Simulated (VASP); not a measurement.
# Ge (C2/c) in VASP: single point with LDA

Aim: the single point of Ge with LDA.

Program: VASP 6.6.1. These are calculated values, not measurements. Logs are shortened: lines on timing, memory, paths and dates and some standing lists are left out, and cuts for length are marked.

## 1. The cell of the first run

It takes space group C2/c (No. 15, monoclinic). Conventional cell: a = 5.228 Å, b = 5.818 Å, c = 3.911 Å, α = 90.00°, β = 131.94°, γ = 90.00°. Ge (site symmetry 2) has 4 Ge at 2.36 to 2.52 Å within 3.1 Å.

## 2. Single point, LDA (atoms displaced along a vibrational mode, the cell strained)

The input, INCAR:

```
SYSTEM = Ge
PREC     = Accurate       ! precision mode
ENCUT    = 520            ! plane-wave cutoff, eV
EDIFF    = 1E-6           ! SCF threshold, eV
ISMEAR   = 0              ! smearing method
SIGMA    = 0.15           ! smearing width, eV
LREAL    = .False.        ! projectors in reciprocal space
LASPH    = .True.         ! aspherical terms in the spheres
NELM     = 60             ! most SCF steps
ALGO     = Normal         ! electronic algorithm
ISIF     = 2              ! what is computed and relaxed
LWAVE    = .False.        ! write WAVECAR
LCHARG   = .False.        ! write CHGCAR
GGA      = CA             ! functional
NBANDS   = 21             ! bands
```

The input, KPOINTS:

```
regular mesh
0
Gamma
  14 14 14
  0 0 0
```

The input, POSCAR:

```
Ge
1.0
    0.0000000000      2.9090873871      2.6139625797
    2.9090873871      0.0000000000      2.6139625797
    2.9090873871      2.9090873871      0.0000000000
Ge
2
Direct
    0.5116696391      0.4883303609      0.4883303609
    0.7383303609      0.7616696391      0.7616696391
```

Potentials or basis: VASP PAW LDA potentials, release 64 (Ge_d).

The run is started by

```bash
$ cat potpaw_LDA.64/Ge_d/POTCAR > POTCAR
$ mpirun -np 1 vasp_std > vasp.out
```

OUTCAR:

```text
SYSTEM = Ge
   PREC = Accurate
   ENCUT = 520
   EDIFF = 1E-6
   ISMEAR = 0
   LREAL = .False.
   LASPH = .True.
   NELM = 60
   ISIF = 2
   GGA = CA

 ion  position               nearest neighbor table
   1  0.512  0.488  0.488-   2 2.36   2 2.36   2 2.52   2 2.52
   2  0.738  0.762  0.762-   1 2.36   1 2.36   1 2.52   1 2.52

  LATTYP: Found a body centered tetragonal cell.
 ALAT       =     4.1140708370
 C/A-ratio  =     1.2707426213

  Lattice vectors:

 A1 = (   0.0000000000,  -2.9090873871,  -2.6139625797)
 A2 = (   0.0000000000,   2.9090873871,  -2.6139625797)
 A3 = (   2.9090873871,   0.0000000000,   2.6139625797)

Analysis of symmetry for initial positions (statically):
=====================================================================
 Subroutine PRICEL returns:
 Original cell was already a primitive cell.

 Routine SETGRP: Setting up the symmetry group for a
 body centered tetragonal supercell.

 Subroutine GETGRP returns: Found  4 space group operations
 (whereof  2 operations were pure point group operations)
 out of a pool of 16 trial point group operations.

The static configuration has the point symmetry C_2 .
 The point group associated with its full space group is C_2h.

Analysis of symmetry for dynamics (positions and initial velocities):
=====================================================================
 Subroutine PRICEL returns:
 Original cell was already a primitive cell.

 Routine SETGRP: Setting up the symmetry group for a
 body centered tetragonal supercell.

 Subroutine GETGRP returns: Found  4 space group operations
 (whereof  2 operations were pure point group operations)
 out of a pool of 16 trial point group operations.

The dynamic configuration has the point symmetry C_2 .
 The point group associated with its full space group is C_2h.

 Subroutine INISYM returns: Found  4 space group operations
 (whereof  2 operations are pure point group operations),
 and found     1 'primitive' translations

----------------------------------------------------------------------------------------

                                     Primitive cell

  volume of cell :      44.2428

  direct lattice vectors                    reciprocal lattice vectors
     0.000000000  2.909087387  2.613962580    -0.171875208  0.171875208  0.191280474
     2.909087387  0.000000000  2.613962580     0.171875208 -0.171875208  0.191280474
     2.909087387  2.909087387  0.000000000     0.171875208  0.171875208 -0.191280474

  length of vectors
[... 81 lines left out ...]
   NELM   =     60;   NELMIN=  2; NELMDL= -5     # of ELM steps
   EDIFF  = 0.1E-05   stopping-criterion for ELM
   LREAL  =      F    real-space projection
   EDIFFG = 0.1E-04   stopping-criterion for IOM
   NSW    =      0    number of steps for IOM
   IBRION =     -1    ionic relax: 0-MD 1-quasi-New 2-CG
   NFREE  =      0    steps in history (QN), initial steepest desc. (CG)
   ISIF   =      2    stress and relaxation
   ISYM   =      2    0-nonsym 1-usesym 2-fastsym
   POTIM  = 0.5000    time-step for ionic-motion
   TEBEG  =    0.0;   TEEND  =   0.0 temperature during run
   PSTRESS=    0.0 pullay stress
   NELECT =      28.0000    total number of electrons
   NUPDOWN=      -1.0000    fix difference up-down
   EMIN   =  10.00;   EMAX   =-10.00  energy-range for DOS
   EFERMI =   0.00;   METHOD = LEGACY
   ISMEAR =     0;   SIGMA  =   0.15  broadening in eV -4-tet -1-fermi 0-gaus
   EFERMI_NEDOS =   21; number of points for ismear=-14 and -15
   IALGO  =     38    algorithm
   IMIX   =      4    mixing-type and parameters
     AMIX     =   0.40;   BMIX     =  1.00
     AMIX_MAG =   1.60;   BMIX_MAG =  1.00
  volume/ion in A,a.u.               =      22.12       149.28
  Fermi-wavevector in a.u.,A,eV,Ry     =   1.405551  2.656106 26.879303  1.975573
  Thomas-Fermi vector in A             =   2.528001
   LORBIT       =      0    0 simple, 1 ext, 2 COOP (PROOUT), +10 PAW based schemes
   GGA     = CA    functional components
   LHFCALC =     F    Hartree Fock is set to
   AEXX    =    0.0000 exact exchange contribution
   IVDW    =     0    specifies the selected vdW correction
   LEPSILON=     F    determine dielectric tensor
   LRPA    =     F    only Hartree local field effects (RPA)
 non-spin polarized calculation
 Gauss-broadening in eV      SIGMA  =   0.15
  energy-cutoff  :      520.00
  volume of cell :       44.24
 maximum number of plane-waves:      1210
 NGX is ok and might be reduce to    30

 number of electron      27.9999997 magnetization

 Free energy of the ion-electron system (eV)
  ---------------------------------------------------
  ext. energy  EPLUGINS =         0.00000000
  ---------------------------------------------------
  free energy    TOTEN  =       -10.22546011 eV

  energy without entropy =      -10.22332353  energy(sigma->0) =      -10.22439182

 E-fermi :   5.0110     XC(G=0): -10.4116

 val. band max:        5.0091654734   @ k =   0.2857   0.2857   0.0000
 cond. band min:       5.0176023569   @ k =   0.0714  -0.0000   0.0000
 fundamental gap:      0.0084368835
 Fermi energy:         5.0110068075

 k-point     1 :       0.0000    0.0000    0.0000
  band No.  band energies     occupation
      1     -20.0932      2.00000
      2     -20.0513      2.00000
      3     -20.0201      2.00000
      4     -20.0138      2.00000
      5     -20.0073      2.00000
      6     -19.8196      2.00000
[... 565 lines left out ...]
     20      14.2643      0.00000
     21      14.8175      0.00000

 [... further k-points ...]

------------------------ aborting loop because EDIFF is reached ----------------------------------------

  FORCE on cell =-STRESS in cart. coord.  units (eV):
  Direction    XX          YY          ZZ          XY          YZ          ZX
  --------------------------------------------------------------------------------------
  -------------------------------------------------------------------------------------
  Total       -0.3802405     -0.1889885      1.3481316      0.0000000     -1.1691083      0.0000000
  in kB      -13.7697516     -6.8438919     48.8202485      0.0000000    -42.3372282      0.0000000
  external PRESSURE =       9.4022017 kB  Pullay stress =       0.0000000 kB

 VOLUME and BASIS-vectors are now :
 -----------------------------------------------------------------------------
  energy-cutoff  :      520.00
  volume of cell :       44.24
      direct lattice vectors                 reciprocal lattice vectors
     0.000000000  2.909087387  2.613962580    -0.171875208  0.171875208  0.191280474
     2.909087387  0.000000000  2.613962580     0.171875208 -0.171875208  0.191280474
     2.909087387  2.909087387  0.000000000     0.171875208  0.171875208 -0.191280474

 POSITION                                       TOTAL-FORCE (eV/Angst)
 -----------------------------------------------------------------------------------
      2.84119      2.90909      2.61396         1.468129      0.000000      0.000000
      4.43153      4.36363      3.92094        -1.468129     -0.000000     -0.000000
 -----------------------------------------------------------------------------------
    total drift:                                0.000000      0.000000      0.000000

  FREE ENERGIE OF THE ION-ELECTRON SYSTEM (eV)
  ---------------------------------------------------
  free  energy   TOTEN  =       -10.2254601081 eV

  energy  without entropy=      -10.2233235271  energy(sigma->0) =      -10.22439182
```

Wall time 17 min (1 thread of Intel Xeon 8259CL, shared host); peak memory 0.59 GiB.

Results:

- Free energy: -10.2255 eV
- Pressure: 0.9 GPa
- Largest force: 1.468 eV/Å
- Band gap on the k mesh: zero (bands 14 and 15 overlap by 0.84 eV)

Forces on the atoms (eV/Å):
```
Ge   1.468  0.000  0.000
Ge  -1.468  0.000  0.000
```

Levels at points of the mesh, in eV from the Fermi level:
| k point | band 10 | band 11 | band 12 | band 13 | band 14 | band 15 | band 16 | band 17 | band 18 | band 19 |
| --- | --- | --- | --- | --- | --- | --- | --- | --- | --- | --- |
| (0.00, 0.00, 0.00) | -24.77 | -13.05 | -0.68 | -0.26 | -0.09 | 0.80 | 1.89 | 2.65 | 3.02 | 6.23 |
| (0.50, 0.00, 0.00) | -24.74 | -11.07 | -7.41 | -1.94 | -1.11 | -0.31 | 2.89 | 4.48 | 6.95 | 10.08 |
| (0.00, 0.00, 0.50) | -24.73 | -10.72 | -8.19 | -2.10 | -0.80 | 0.06 | 3.41 | 4.33 | 7.17 | 9.59 |
| (0.50, 0.50, 0.00) | -24.75 | -8.76 | -8.76 | -3.65 | -3.65 | 0.03 | 0.03 | 9.58 | 9.58 | 11.59 |
| (0.50, 0.00, 0.50) | -24.72 | -9.27 | -9.27 | -2.89 | -2.89 | 0.86 | 0.86 | 8.97 | 8.97 | 10.84 |
| (0.00, 0.50, 0.50) | -24.72 | -9.71 | -8.74 | -3.13 | -2.75 | 0.52 | 1.24 | 8.66 | 9.26 | 10.40 |

Caveat: the cell differs from its parent crystal (atoms displaced along a vibrational mode, the cell strained); the stress differs along the axes, from -1 to 5 GPa; forces of over 1 eV/Å act on the atoms, so gaps and moduli don't describe the material at rest.
